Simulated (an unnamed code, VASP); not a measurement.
## One calculation of Zr3TiN4, two programs

Contents of INCAR:

```
SYSTEM = Zr3TiN4
PREC     = Accurate       ! precision mode
ENCUT    = 600            ! plane-wave cutoff, eV
EDIFF    = 1E-7           ! SCF threshold, eV
ISMEAR   = 0              ! smearing method
SIGMA    = 0.1            ! smearing width, eV
LREAL    = .False.        ! projectors in reciprocal space
LASPH    = .True.         ! aspherical terms in the spheres
NELM     = 100            ! most SCF steps
ALGO     = Normal         ! electronic algorithm
ISIF     = 3              ! what is computed and relaxed
LWAVE    = .False.        ! write WAVECAR
LCHARG   = .False.        ! write CHGCAR
GGA      = PE             ! functional
IBRION   = 2              ! ionic algorithm
NSW      = 100            ! ionic steps
EDIFFG   = -0.01          ! ionic threshold
```

Contents of KPOINTS:

```
Automatic mesh
0
Gamma
  12 12 4
  0 0 0
```

POSCAR

```
Zr3TiN4
1.0
    3.2039331000      0.0000000000      0.0000000000
    0.0000000000      3.2039331000      0.0000000000
    0.0000000000      0.0000000000      9.0330583000
Zr Ti N
3 1 4
Direct
    0.0000000000      0.0000000000      0.7416330000
    0.0000000000      0.0000000000      0.2583670000
    0.5000000000      0.5000000000      0.0000000000
    0.5000000000      0.5000000000      0.5000000000
    0.0000000000      0.0000000000      0.5000000000
    0.5000000000      0.5000000000      0.2572520000
    0.0000000000      0.0000000000      0.0000000000
    0.5000000000      0.5000000000      0.7427480000
```

Input for the unnamed code:

```yaml
crystal:
  lattice:
    - [3.2039331, 0.0, 0.0]
    - [0.0, 3.2039331, 0.0]
    - [0.0, 0.0, 9.0330583]
  atoms:
    - { symbol: Zr, position: [0.0, 0.0, 0.741633] }
    - { symbol: Zr, position: [0.0, 0.0, 0.258367] }
    - { symbol: Zr, position: [0.5, 0.5, 0.0] }
    - { symbol: Ti, position: [0.5, 0.5, 0.5] }
    - { symbol: "N", position: [0.0, 0.0, 0.5] }
    - { symbol: "N", position: [0.5, 0.5, 0.257252] }
    - { symbol: "N", position: [0.0, 0.0, 0.0] }
    - { symbol: "N", position: [0.5, 0.5, 0.742748] }
basis:
  ecutwfc: 420
kpoints:
  mp_grid: { grid: [12, 12, 4] }
hamiltonian:
  xc: pbe
scf:
  occupations: { method: gaussian, width: 0.1 }
output:
  forces: true
  stress: true
  eigenvalues: true
  write_density: true
  write_potential: true
  elf: true
  volumetric_format: npy
relax:
  adjacent_minimum: "off"
  f_tol: 0.01
  max_steps: 80
  cell: { stress_tol: 0.05 }
```

Alike in both runs: task relaxation of cell and atoms; functional PBE; k mesh 12 × 12 × 4; occupations gaussian, width 0.1 eV; no spin polarisation.

|  | VASP | unnamed code |
| --- | --- | --- |
| version | VASP 6.6.1 | unnamed code |
| potentials or method | VASP PAW PBE potentials, release 64 (Zr_sv, Ti_sv, N) | scalar-relativistic, plane waves, PAW |
| plane-wave cutoff (eV) | 600 | 420 |
| valence electrons in the cell | 68 | 68 |

```tsv
	VASP	unnamed code	unnamed code less VASP
gap on the k mesh at the Fermi level, each at its own relaxed structure (eV)	none	none	-
relaxed volume (Å³/atom)	11.60	11.59	-0.008
relaxed length of the cell vector where the two differ most in proportion (Å)	9.035	9.033	-0.0024
```

A gap of «none» marks a metal or a gap that the smearing closes.

Time and hardware:

|  | unnamed code | VASP |
| --- | --- | --- |
| wall time | 13 s | not given |
| run on | 4 threads | 1 core |
| processor | Arm Neoverse V1 | Intel Xeon 8259CL |
| launch command | `dft run input.yaml --threads 4 --pin off --max-ram 8192MiB --backend cpu --events-out ev --progress --plain --runs-dir out` | `mpirun -np 1 vasp_std > vasp.out` |

Each run was timed once on a shared host, so it is rough. The unnamed code's time covers its whole relaxation, of 2 steps. The unnamed code was a development build. These times show the scale of the cost.
